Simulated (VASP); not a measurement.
# Cu (C2/c) in VASP: single point with PBE

Aim: the single point of Cu with PBE.

Program: VASP 6.6.1. These are calculated values, not measurements. Logs are shortened: lines on timing, memory, paths and dates and some standing lists are left out, and cuts for length are marked.

## (1) The cell of the first run

The structure is monoclinic, space group C2/c (No. 15). Conventional cell: a = 2.630 Å, b = 4.388 Å, c = 4.201 Å, α = 90.00°, β = 90.51°, γ = 90.00°. Cu (site symmetry 2) has 12 Cu at 2.52 to 2.68 Å within 3.3 Å.

## (2) Single point, PBE (strained and its atoms moved)

File INCAR:

```
SYSTEM = Cu
ALGO     = Normal         ! electronic algorithm
EDIFF    = 1E-6           ! SCF threshold, eV
ENCUT    = 820            ! plane-wave cutoff, eV
GGA      = PE             ! functional
GGA_COMPAT= .False.      
ISIF     = 2              ! what is computed and relaxed
ISMEAR   = 0              ! smearing method
LASPH    = .True.         ! aspherical terms in the spheres
LCHARG   = .True.         ! write CHGCAR
LELF     = .True.         ! ELF
LREAL    = .False.        ! projectors in reciprocal space
LVHAR    = .True.       
LWAVE    = .False.        ! write WAVECAR
NBANDS   = 26             ! bands
NELM     = 120            ! most SCF steps
PREC     = Accurate       ! precision mode
SIGMA    = 0.1            ! smearing width, eV
```

File KPOINTS:

```
k-points
0
Gamma
  16 16 10
  0 0 0
```

File POSCAR:

```
Cu
1.0
    2.6302149565      0.0000000000      0.0115554808
   -1.3151074782      2.1939995518     -0.0057777404
    0.0187533238      0.0000000000      4.2011557793
Cu
2
Direct
    0.3105500528      0.6211001156      0.2500000000
    0.6894499472      0.3788998844      0.7500000000
```

Potentials or basis: VASP PAW PBE potentials, release 64 (Cu_sv_GW).

Run with:

```console
cat potpaw_PBE.64/Cu_sv_GW/POTCAR > POTCAR
mpirun -np 1 vasp_std > vasp.out
```

OUTCAR:

```text
SYSTEM = Cu
   EDIFF = 1E-6
   ENCUT = 820
   GGA = PE
   ISIF = 2
   ISMEAR = 0
   LASPH = .True.
   LREAL = .False.
   NELM = 120
   PREC = Accurate

 ion  position               nearest neighbor table
   1  0.311  0.621  0.250-   2 2.52   2 2.52   2 2.54   2 2.54
   2  0.689  0.379  0.750-   1 2.52   1 2.52   1 2.54   1 2.54

  LATTYP: Found a base centered monoclinic cell.
 ALAT       =     2.6302403401
 B/A-ratio  =     1.6682882689
 C/A-ratio  =     1.5972675847
 COS(beta)  =    -0.0088570348

  Lattice vectors:

 A1 = (  -1.3151074782,   2.1939995518,  -0.0057777404)
 A2 = (  -1.3151074783,  -2.1939995518,  -0.0057777404)
 A3 = (   0.0187533238,   0.0000000000,   4.2011557793)

Analysis of symmetry for initial positions (statically):
=====================================================================
 Subroutine PRICEL returns:
 Original cell was already a primitive cell.

 Routine SETGRP: Setting up the symmetry group for a
 base centered monoclinic supercell.

 Subroutine GETGRP returns: Found  4 space group operations
 (whereof  2 operations were pure point group operations)
 out of a pool of  4 trial point group operations.

The static configuration has the point symmetry S_2 .
 The point group associated with its full space group is C_2h.

Analysis of symmetry for dynamics (positions and initial velocities):
=====================================================================
 Subroutine PRICEL returns:
 Original cell was already a primitive cell.

 Routine SETGRP: Setting up the symmetry group for a
 base centered monoclinic supercell.

 Subroutine GETGRP returns: Found  4 space group operations
 (whereof  2 operations were pure point group operations)
 out of a pool of  4 trial point group operations.

The dynamic configuration has the point symmetry S_2 .
 The point group associated with its full space group is C_2h.

 Subroutine INISYM returns: Found  4 space group operations
 (whereof  2 operations are pure point group operations),
 and found     1 'primitive' translations

----------------------------------------------------------------------------------------

                                     Primitive cell

  volume of cell :      24.2431

  direct lattice vectors                    reciprocal lattice vectors
     2.630214957  0.000000000  0.011555481     0.380204519  0.227894304 -0.001697175
    -1.315107478  2.193999552 -0.005777740     0.000000000  0.455788607  0.000000000
     0.018753324  0.000000000  4.201155779    -0.001045771  0.000000000  0.238034404

  length of vectors
     2.630240340  2.557963075  4.201197635     0.443276629  0.455788607  0.238036701

  position of ions in fractional coordinates (direct lattice)
     0.310550053  0.621100116  0.250000000
     0.689449947  0.378899884  0.750000000

  ion indices of the primitive-cell ions
   primitive index   ion index
                 1           1
                 2           2

----------------------------------------------------------------------------------------

 KPOINTS: k-points

Automatic generation of k-mesh.
 Grid dimensions read from file:
 generate k-points for:   16   16   10

 Generating k-lattice:

  Cartesian coordinates                     Fractional coordinates (reciprocal lattice)
     0.023762782  0.014243394 -0.000106073     0.062500000 -0.000000000 -0.000000000
     0.000000000  0.028486788  0.000000000     0.000000000  0.062500000  0.000000000
    -0.000104577  0.000000000  0.023803440     0.000000000  0.000000000  0.100000000

  Length of vectors
     0.027704789  0.028486788  0.023803670

  Shift w.r.t. Gamma in fractional coordinates (k-lattice)
     0.000000000  0.000000000  0.000000000

 Subroutine IBZKPT returns following result:
 ===========================================

 Found    690 irreducible k-points:

 Following reciprocal coordinates:
            Coordinates               Weight
  0.000000  0.000000  0.000000      1.000000
  0.062500 -0.000000  0.000000      4.000000
  0.125000 -0.000000  0.000000      4.000000
  0.187500 -0.000000  0.000000      4.000000
  0.250000 -0.000000  0.000000      4.000000
  0.312500  0.000000  0.000000      4.000000
[... 16 lines left out ...]
 -0.187500  0.062500 -0.000000      4.000000
 -0.125000  0.062500 -0.000000      2.000000
 [... further k-points ...]
   k-points           NKPTS =    690   k-points in BZ     NKDIM =    690   number of bands    NBANDS=     26
   number of dos      NEDOS =    301   number of ions     NIONS =      2
   total plane-waves  NPLWV =  26880
   dimension x,y,z NGX =    28 NGY =   24 NGZ =   40
   dimension x,y,z NGXF=    56 NGYF=   48 NGZF=   80
   ions per type =               2
   NGX,Y,Z   is equivalent  to a cutoff of  17.70, 15.60, 15.83 a.u.
   NGXF,Y,Z  is equivalent  to a cutoff of  35.40, 31.20, 31.66 a.u.
 SYSTEM =  Cu
   PREC   = accura    normal or accurate (medium, high low for compatibility)
   ISTART =      0    job   : 0-new  1-cont  2-samecut
   ICHARG =      2    charge: 1-file 2-atom 10-const
   ISPIN  =      1    spin polarized calculation?
   LNONCOLLINEAR =      F non collinear calculations
   LSORBIT =      F    spin-orbit coupling
   LASPH  =      T    aspherical Exc in radial PAW
   ENCUT  =  820.0 eV  60.27 Ry    7.76 a.u.   6.14  5.97  9.81*2*pi/ulx,y,z
   NELM   =    120;   NELMIN=  2; NELMDL= -5     # of ELM steps
   EDIFF  = 0.1E-05   stopping-criterion for ELM
   LREAL  =      F    real-space projection
   EDIFFG = 0.1E-04   stopping-criterion for IOM
   NSW    =      0    number of steps for IOM
   IBRION =     -1    ionic relax: 0-MD 1-quasi-New 2-CG
   NFREE  =      0    steps in history (QN), initial steepest desc. (CG)
   ISIF   =      2    stress and relaxation
   ISYM   =      2    0-nonsym 1-usesym 2-fastsym
   POTIM  = 0.5000    time-step for ionic-motion
   TEBEG  =    0.0;   TEEND  =   0.0 temperature during run
   PSTRESS=    0.0 pullay stress
   NELECT =      38.0000    total number of electrons
   NUPDOWN=      -1.0000    fix difference up-down
   EMIN   =  10.00;   EMAX   =-10.00  energy-range for DOS
   EFERMI =   0.00;   METHOD = LEGACY
   ISMEAR =     0;   SIGMA  =   0.10  broadening in eV -4-tet -1-fermi 0-gaus
   EFERMI_NEDOS =   21; number of points for ismear=-14 and -15
   IALGO  =     38    algorithm
   IMIX   =      4    mixing-type and parameters
     AMIX     =   0.40;   BMIX     =  1.00
     AMIX_MAG =   1.60;   BMIX_MAG =  1.00
  volume/ion in A,a.u.               =      12.12        81.80
  Fermi-wavevector in a.u.,A,eV,Ry     =   1.901691  3.593675 49.204513  3.616430
  Thomas-Fermi vector in A             =   2.940518
   LORBIT       =      0    0 simple, 1 ext, 2 COOP (PROOUT), +10 PAW based schemes
   GGA     = PE    functional components
   LHFCALC =     F    Hartree Fock is set to
   AEXX    =    0.0000 exact exchange contribution
   IVDW    =     0    specifies the selected vdW correction
   LEPSILON=     F    determine dielectric tensor
   LRPA    =     F    only Hartree local field effects (RPA)
 non-spin polarized calculation
 Gauss-broadening in eV      SIGMA  =   0.10
  energy-cutoff  :      820.00
  volume of cell :       24.24
 maximum number of plane-waves:      1315
 NGX is ok and might be reduce to    28

 number of electron      37.9999994 magnetization

 Free energy of the ion-electron system (eV)
  ---------------------------------------------------
  ext. energy  EPLUGINS =         0.00000000
  ---------------------------------------------------
  free energy    TOTEN  =        -7.55821500 eV

  energy without entropy =       -7.55417820  energy(sigma->0) =       -7.55619660

 E-fermi :   7.2072     XC(G=0): -13.1931

 val. band max:        7.2047871204   @ k =   0.0625   0.3125   0.4000
 cond. band min:       7.2089658929   @ k =  -0.1875   0.3125   0.3000
 fundamental gap:      0.0041787724
 Fermi energy:         7.2072426658

 k-point     1 :       0.0000    0.0000    0.0000
  band No.  band energies     occupation
      1    -105.2478      2.00000
      2    -105.2351      2.00000
      3     -62.6693      2.00000
      4     -62.5922      2.00000
      5     -62.5718      2.00000
      6     -62.5698      2.00000
[... 18 lines left out ...]
     25      30.2837      0.00000
     26      30.5483      0.00000

 k-point     2 :       0.0625   -0.0000    0.0000
  band No.  band energies     occupation
      1    -105.2474      2.00000
      2    -105.2349      2.00000
      3     -62.6680      2.00000
      4     -62.5940      2.00000
      5     -62.5740      2.00000
      6     -62.5713      2.00000
[... 18 lines left out ...]
     25      31.1621      0.00000
     26      32.0718      0.00000

 k-point     3 :       0.1250   -0.0000    0.0000
  band No.  band energies     occupation
      1    -105.2462      2.00000
      2    -105.2344      2.00000
      3     -62.6643      2.00000
      4     -62.5997      2.00000
      5     -62.5804      2.00000
      6     -62.5766      2.00000
[... 18 lines left out ...]
     25      30.0501      0.00000
     26      31.5954      0.00000

 k-point     4 :       0.1875   -0.0000    0.0000
  band No.  band energies     occupation
      1    -105.2443      2.00000
      2    -105.2338      2.00000
      3     -62.6585      2.00000
      4     -62.6093      2.00000
      5     -62.5915      2.00000
      6     -62.5821      2.00000
[... 18 lines left out ...]
     25      27.3786      0.00000
     26      28.9372      0.00000
[... 496 lines left out ...]
      1    -105.2429      2.00000
      2    -105.2336      2.00000
      3     -62.6533      2.00000
      4     -62.6152      2.00000
      5     -62.5998      2.00000
      6     -62.5834      2.00000
[... 18 lines left out ...]
     25      26.8864      0.00000
     26      29.3828      0.00000

 k-point    23 :      -0.1875    0.0625   -0.0000
  band No.  band energies     occupation
      1    -105.2450      2.00000
      2    -105.2342      2.00000
      3     -62.6602      2.00000
      4     -62.6054      2.00000
      5     -62.5881      2.00000
      6     -62.5772      2.00000
[... 18 lines left out ...]
     25      29.0823      0.00000
     26      30.4514      0.00000

 k-point    24 :      -0.1250    0.0625   -0.0000
  band No.  band energies     occupation
      1    -105.2466      2.00000
      2    -105.2347      2.00000
      3     -62.6653      2.00000
      4     -62.5982      2.00000
      5     -62.5791      2.00000
      6     -62.5728      2.00000
[... 18 lines left out ...]
     25      30.6110      0.00000
     26      31.3291      0.00000

 [... further k-points ...]

------------------------ aborting loop because EDIFF is reached ----------------------------------------

  FORCE on cell =-STRESS in cart. coord.  units (eV):
  Direction    XX          YY          ZZ          XY          YZ          ZX
  --------------------------------------------------------------------------------------
  -------------------------------------------------------------------------------------
  Total       -0.4849493     -0.6011289     -0.3658046     -0.0000000      0.0000000     -0.0868283
  in kB      -32.0493238    -39.7274005    -24.1752876     -0.0000000      0.0000000     -5.7383083
  external PRESSURE =     -31.9840040 kB  Pullay stress =       0.0000000 kB

 VOLUME and BASIS-vectors are now :
 -----------------------------------------------------------------------------
  energy-cutoff  :      820.00
  volume of cell :       24.24
      direct lattice vectors                 reciprocal lattice vectors
     2.630214957  0.000000000  0.011555481     0.380204519  0.227894304 -0.001697175
    -1.315107478  2.193999552 -0.005777740     0.000000000  0.455788607  0.000000000
     0.018753324  0.000000000  4.201155779    -0.001045771  0.000000000  0.238034404

 POSITION                                       TOTAL-FORCE (eV/Angst)
 -----------------------------------------------------------------------------------
      0.00469      1.36269      1.05029         0.000000      0.118097      0.000000
      1.32917      0.83131      3.15664        -0.000000     -0.118097      0.000000
 -----------------------------------------------------------------------------------
    total drift:                                0.000000     -0.000065     -0.000000

  FREE ENERGIE OF THE ION-ELECTRON SYSTEM (eV)
  ---------------------------------------------------
  free  energy   TOTEN  =        -7.5582150041 eV

  energy  without entropy=       -7.5541781998  energy(sigma->0) =       -7.55619660
```

It took 7.7 min on 1 thread of AMD EPYC 9R45 (Zen 5), shared host; peak memory 0.82 GiB.

What came out:

* Free energy: -7.5582 eV
* Pressure: -3.2 GPa
* Largest force: 0.118 eV/Å
* Band gap on the k mesh: zero (bands 19 and 20 overlap by 5.43 eV)

Forces on the atoms (eV/Å):
```
Cu   0.000  0.118  0.000
Cu   0.000 -0.118  0.000
```

Caveat: the cell differs from its parent crystal (strained and its atoms moved); the cell stands under tension.
